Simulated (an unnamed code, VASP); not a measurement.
# N: VASP beside the unnamed code

File INCAR:

```
ALGO = Normal
EDIFF = 1E-6
ENCUT = 520
GGA = PS
ISIF = 2
ISMEAR = 0
LASPH = T
LCHARG = F
LREAL = F
LWAVE = F
NBANDS = 30
NELM = 80
PREC = Accurate
SIGMA = 0.05
```

File KPOINTS:

```
k-points
0
Gamma
  6 6 2
```

POSCAR

```
N
1.0
   -4.6258169325      0.0000000000      0.0000000000
   -2.3129084662     -4.0060749768      0.0000000000
   -0.5782271166      1.0015187442     15.2224973438
N
8
Direct
    0.1227957280      0.5438709387      0.8421504213
    0.2379418915      0.4287247752      0.3815657673
    0.1408593664      0.5258073002      0.7698958677
    0.2560055299      0.4106611368      0.3093112137
    0.6288483066      0.7044850267      0.1512734403
    0.5137021431      0.8196311902      0.6118580943
    0.6469119450      0.6864213883      0.0790188867
    0.5317657815      0.8015675518      0.5396035407
```

Input for the unnamed code:

```yaml
crystal:
  lattice:
    - [-4.6258169325, 0.0, 0.0]
    - [-2.3129084662, -4.0060749768, 0.0]
    - [-0.5782271166, 1.0015187442, 15.2224973438]
  atoms:
    - { symbol: "N", position: [0.122795728, 0.5438709387, 0.8421504213] }
    - { symbol: "N", position: [0.2379418915, 0.4287247752, 0.3815657673] }
    - { symbol: "N", position: [0.1408593664, 0.5258073002, 0.7698958677] }
    - { symbol: "N", position: [0.2560055299, 0.4106611368, 0.3093112137] }
    - { symbol: "N", position: [0.6288483066, 0.7044850267, 0.1512734403] }
    - { symbol: "N", position: [0.5137021431, 0.8196311902, 0.6118580943] }
    - { symbol: "N", position: [0.646911945, 0.6864213883, 0.0790188867] }
    - { symbol: "N", position: [0.5317657815, 0.8015675518, 0.5396035407] }
basis:
  ecutwfc: 520.0
kpoints:
  mp_grid: { grid: [6, 6, 2] }
hamiltonian:
  xc: pbesol
scf:
  occupations: { method: gaussian, width: 0.05 }
output:
  forces: true
  stress: true
  eigenvalues: true
```

Alike in both runs: task single point; functional PBEsol; k mesh 6 × 6 × 2; occupations gaussian, width 0.05 eV; no spin polarisation.

|  | VASP | unnamed code |
| --- | --- | --- |
| version | VASP 6.6.1 | unnamed code |
| potentials or method | VASP PAW PBE potentials, release 64 (N) | scalar-relativistic, plane waves, PAW |
| plane-wave cutoff (eV) | 520 | 520 |
| valence electrons in the cell | 40 | 40 |

The unnamed code gave:

```
gap on the k mesh at the Fermi level (eV)                     : 7.48
least direct gap on the mesh (eV)                             : 7.68
pressure (GPa)                                                : 0.0
traceless stress, the component that is largest in VASP (GPa) : -0.01
rms of the force components (eV/Å)                            : 0.005
```

Task: Estimate VASP's values.

Result: gap on the k mesh at the Fermi level (eV): 7.44; least direct gap on the mesh (eV): 7.63; pressure (GPa): 1.4; traceless stress, the component that is largest in VASP (GPa): 3.08; rms of the force components (eV/Å): 1.090.

VASP's potentials were made for PBE, not for PBEsol. Atom by atom the forces differ by 1.086 eV/Å (rms over components). The functional is the same, so the differences come from potentials, cutoffs and numerics.

Noted on VASP's run: the standard files for N, O and F lose accuracy on very short bonds.

Time and hardware:

|  | VASP | unnamed code |
| --- | --- | --- |
| wall time | not given | 8.2 s |
| run on | 1 core | 2 threads |
| processor | Intel Xeon 8259CL | Intel Xeon Platinum 8375C (Ice Lake) |
| launch command | `mpirun -np 1 vasp_std > vasp.out` | `dft run input.yaml --threads 2 --pin off --max-ram 4096MiB --backend cpu --events-out ev --progress --plain --runs-dir out` |

Each time is that of a single run on a shared host, so it is rough. A run may also have computed things that aren't shown. The unnamed code was a development build. These times show the scale of the cost.
